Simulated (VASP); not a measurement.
Write the native input for VASP 6.6.1 that does the following.

- Task: single point
- Functional: r2SCAN
- Potentials or basis: VASP PAW PBE potentials, release 64 (Fe)
- Cutoff: 520 eV
- k mesh: 16 × 16 × 4
- Occupations: fermi-dirac, width 0.05 eV
- Spin: collinear spin, ferrimagnetic start
- Starting moments: [2.551, 2.551, -2.76, -2.76] μB
- Dipole correction: no
- Further INCAR settings: ALGO = Normal; EDIFF = 1e-07; NBANDS = 28

The system is Fe.

```xyz
4
Lattice="2.5731 0.0000 0.0000 -1.2865 2.2283 0.0000 0.0000 0.0000 8.8377" Properties=species:S:1:pos:R:3 pbc="T T T"
Fe    2.5731    0.0000    0.0000
Fe    1.2865    2.2283    4.4188
Fe    0.0000    1.4856    2.2094
Fe    1.2865    0.7428    6.6283
```

This isn't the form of Fe at room conditions, which is bcc.

These files were run (other wordings do the same):

POSCAR

```
Fe
1.0
    2.5730743367      0.0000000000      0.0000000000
   -1.2865371684      2.2283477414      0.0000000000
    0.0000000000      0.0000000000      8.8376920339
Fe
4
Direct
    1.0000000000      0.0000000000      0.0000000000
    1.0000000000      1.0000000000      0.5000000000
    0.3333333333      0.6666666667      0.2500000000
    0.6666666667      0.3333333333      0.7500000000
```

INCAR.step1

```
SYSTEM = Fe
PREC = Accurate
ENCUT = 520
ISMEAR = -1
SIGMA = 0.05
LREAL = .FALSE.
LASPH = .TRUE.
NELM = 150
ISPIN = 2
MAGMOM = 2.551 2.551 -2.76 -2.76
LMAXMIX = 4
NBANDS = 28
GGA = PE
ALGO = Normal
EDIFF = 1E-4
LWAVE = .TRUE.
LCHARG = .FALSE.
```

INCAR.step2

```
SYSTEM = Fe
PREC = Accurate
ENCUT = 520
EDIFF = 1E-7
ISMEAR = -1
SIGMA = 0.05
LREAL = .FALSE.
LASPH = .TRUE.
NELM = 150
ALGO = Normal
ISIF = 2
LWAVE = .FALSE.
LCHARG = .FALSE.
ISPIN = 2
MAGMOM = 2.551 2.551 -2.76 -2.76
LORBIT = 11
LMAXMIX = 4
METAGGA = R2SCAN
LMIXTAU = .TRUE.
NBANDS = 28
ISTART = 1
```

KPOINTS

```
regular mesh
0
G
  16 16 4
  0 0 0
```

Potentials or basis: VASP PAW PBE potentials, release 64 (Fe).

Command:

```bash
$ cat potpaw_PBE.64/Fe/POTCAR > POTCAR
$ cp INCAR.step1 INCAR
$ mpirun -np 1 vasp_std > vasp.out
$ cp INCAR.step2 INCAR
$ mpirun -np 1 vasp_std > vasp.out
```

Results of the run:

The pressure is -8.6 GPa. The net moment is -0.20 μB per cell and the site moments are Fe +2.82, -2.91 (each value once) μB. The valence electrons inside the program's atomic spheres are Fe 7.07, 7.06 (each value once).

Caveat: the cell stands under tension; the PAW data sets were made with another functional, which shifts forces and pressure a little.

It took 20 min on 1 thread of Intel(R) Xeon(R) Platinum 8375C CPU @ 2.90GHz (Ice Lake), with other jobs on the host, peak memory 0.32 GiB.
